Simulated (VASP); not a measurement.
Runs of VASP 6.6.1 on Cu. The structure is that of space group Fm-3m (No. 225), or close to it. The cells are those of the table. 

```tsv
task	cell	gap on the mesh (eV)	pressure (GPa)
electric field gradients	a = 2.532 Å, angles 60.0°, 1 atom	none	(a)
single point	a = 2.549 Å, angles 60.0°, 1 atom	none	3.5
electric field gradients	a = 2.600 Å, angles 60.0°, 1 atom	none	-4.5
single point	a = 2.584 Å, angles 60.0°, 1 atom	none	-2.1
single point	a = 2.600 Å, angles 60.0°, 1 atom	none	-4.5
```

Alike in all rows: level PBE; potentials or basis VASP PAW PBE potentials, release 64 (Cu); no spin polarisation; k mesh 20 × 20 × 20; cutoff (eV) 520; smearing fermi-dirac 0.03 eV.

Task: Fill in the values left out.

Result: (a) 6.9.

Caveats: the cell stands under pressure (at least some runs); the cell stands under tension (at least some runs).

A gap of «none» marks levels without a gap at the run's occupations.

Cost: 5 timed runs behind this took 35 to 57 s of wall time each (median 46 s), on one MPI rank of Intel Xeon 8259CL. Launch command: `mpirun -np 1 vasp_std > vasp.out`. The hosts were shared, so the times are rough.
